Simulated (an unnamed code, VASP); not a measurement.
# SiMo5: VASP beside the unnamed code

Contents of INCAR:

```
SYSTEM = SiMo5
PREC     = Accurate       ! precision mode
ENCUT    = 600            ! plane-wave cutoff, eV
EDIFF    = 1E-6           ! SCF threshold, eV
ISMEAR   = 0              ! smearing method
SIGMA    = 0.2            ! smearing width, eV
LREAL    = .FALSE.        ! projectors in reciprocal space
LASPH    = .TRUE.         ! aspherical terms in the spheres
NELM     = 60             ! most SCF steps
ALGO     = Normal         ! electronic algorithm
ISIF     = 3              ! what is computed and relaxed
LWAVE    = .FALSE.        ! write WAVECAR
LCHARG   = .FALSE.        ! write CHGCAR
GGA      = PE             ! functional
IBRION   = 2              ! ionic algorithm
NSW      = 36             ! ionic steps
EDIFFG   = -0.08          ! ionic threshold
```

Contents of KPOINTS:

```
regular mesh
0
G
  5 5 2
  0 0 0
```

The input POSCAR:

```
SiMo5
1.0
    3.2200000000      0.0000000000      0.0000000000
    0.0000000000      3.2200000000      0.0000000000
    0.0000000000      0.0000000000      9.6600000000
Si Mo
1 5
Direct
    0.0000000000      0.0000000000      0.0000000000
    0.0000000000      0.0000000000      0.6666700000
    0.5000000000      0.5000000000      0.8333300000
    0.0000000000      0.0000000000      0.3333300000
    0.5000000000      0.5000000000      0.1666700000
    0.5000000000      0.5000000000      0.5000000000
```

Input for the unnamed code:

```yaml
crystal:
  lattice:
    - [3.22, 0.0, 0.0]
    - [0.0, 3.22, 0.0]
    - [0.0, 0.0, 9.66]
  atoms:
    - { symbol: Si, position: [0.0, 0.0, 0.0] }
    - { symbol: Mo, position: [0.0, 0.0, 0.66667] }
    - { symbol: Mo, position: [0.5, 0.5, 0.83333] }
    - { symbol: Mo, position: [0.0, 0.0, 0.33333] }
    - { symbol: Mo, position: [0.5, 0.5, 0.16667] }
    - { symbol: Mo, position: [0.5, 0.5, 0.5] }
basis:
  ecutwfc: 420
kpoints:
  mp_grid: { grid: [5, 5, 2] }
hamiltonian:
  xc: pbe
scf:
  occupations: { method: gaussian, width: 0.2 }
  lower_state_search: "off"
output:
  forces: true
  stress: true
  eigenvalues: true
relax:
  adjacent_minimum: "off"
  f_tol: 0.08
  max_steps: 16
  cell: { stress_tol: 0.8 }
```

Alike in both runs: task relaxation of cell and atoms; functional PBE; k mesh 5 × 5 × 2; occupations gaussian, width 0.2 eV; no spin polarisation.

```csv
,VASP,unnamed code
version,VASP 6.6.1,unnamed code
potentials or method,"VASP PAW PBE potentials, release 64 (Si, Mo_sv)","scalar-relativistic, plane waves, PAW"
plane-wave cutoff (eV),600,420
valence electrons in the cell,74,74
```

|  | VASP | unnamed code | unnamed code less VASP |
| --- | --- | --- | --- |
| gap on the k mesh at the Fermi level, each at its own relaxed structure (eV) | none | none | - |
| relaxed volume (Å³/atom) | 15.27 | 15.24 | -0.026 |
| relaxed length of the cell vector where the two differ most in proportion (Å) | 8.992 | 8.963 | -0.0285 |

A gap of «none» marks a metal or a gap that the smearing closes.

The k mesh is coarse, so the values compare programs but aren't converged.

Time and hardware:

- unnamed code: 21 s of wall time on 1 thread of an Intel Xeon at 2.7 GHz, started by `dft run input.yaml --threads 1 --pin off --max-ram 2560MiB --backend cpu --events-out ev --progress --plain --runs-dir out`.

Each time is that of a single run on a host shared with other jobs, which can slow it. The unnamed code's time covers its whole relaxation, of 6 steps. The unnamed code was a development build.
